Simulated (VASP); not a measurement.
A run of VASP 6.6.1 is set up as follows.

INCAR

```
SYSTEM = B3H8N3
PREC = Accurate ; ENCUT = 520
EDIFF = 1E-6 ; ISMEAR = 0
SIGMA = 0.05 ; LREAL = Auto
LASPH = .True. ; NELM = 80
ALGO = Normal ; ISIF = 2
LWAVE = .False. ; LCHARG = .False.
GGA = PE ; NBANDS = 52
```

The input KPOINTS:

```
regular mesh
0
Gamma
  1 1 8
  0 0 0
```

POSCAR

```
B3H8N3
1.0
   14.8000000000      0.0000000000      0.0000000000
    0.0000000000     14.1000000000      0.0000000000
    0.0000000000      0.0000000000      4.3706524628
B N H
6 6 16
Direct
    0.3680464076      0.4753030127      1.0016365105
    0.5416059067      0.4747828778      0.9972242409
    0.4544057231      0.6322996852      1.0016383314
    0.5455942769      0.3677003148      0.5016383314
    0.4583940933      0.5252171222      0.4972242409
    0.6319535924      0.5246969873      0.5016365105
    0.3719924515      0.4759177148      0.6358370352
    0.5436086088      0.4735718757      0.6294684990
    0.4558722192      0.6284081827      0.6358381478
    0.5441277808      0.3715918173      0.1358381478
    0.4563913912      0.5264281243      0.1294684990
    0.6280075485      0.5240822852      0.1358370352
    0.3640810139      0.3920664834      0.0818068945
    0.3001684377      0.5176596385      0.0817643867
    0.3855227932      0.6728273621      0.0817688884
    0.5211002287      0.6775179676      0.0818119736
    0.4788997713      0.3224820324      0.5818119736
    0.6144772068      0.3271726379      0.5817688884
    0.6998315623      0.4823403615      0.5817643867
    0.6359189861      0.6079335166      0.5818068945
    0.3715346479      0.4075138974      0.5569333655
    0.3151866881      0.5057565497      0.5433668482
    0.4028522718      0.6651311941      0.5433741664
    0.5120812942      0.6630267557      0.5569386552
    0.4879187058      0.3369732443      0.0569386552
    0.5971477282      0.3348688059      0.0433741664
    0.6848133119      0.4942434503      0.0433668482
    0.6284653521      0.5924861026      0.0569333655
```

Potentials or basis: VASP PAW PBE potentials, release 64 (B, N, H).

The run is started by

```bash
$ cat potpaw_PBE.64/B/POTCAR potpaw_PBE.64/N/POTCAR potpaw_PBE.64/H/POTCAR > POTCAR
$ mpirun -np 1 vasp_std > vasp.out
```

(1) What does it give for the largest force?

(2) Estimate the band gap on the k mesh.

Results:

(1) 0.023 eV/Å.

(2) 5.17 eV.

Timing: the PBE single point behind this (28 atoms in its input) took 9.9 min on one MPI rank of Intel Xeon Platinum 8259CL (Skylake/Cascade Lake). The host was shared with other jobs, which can slow a run.
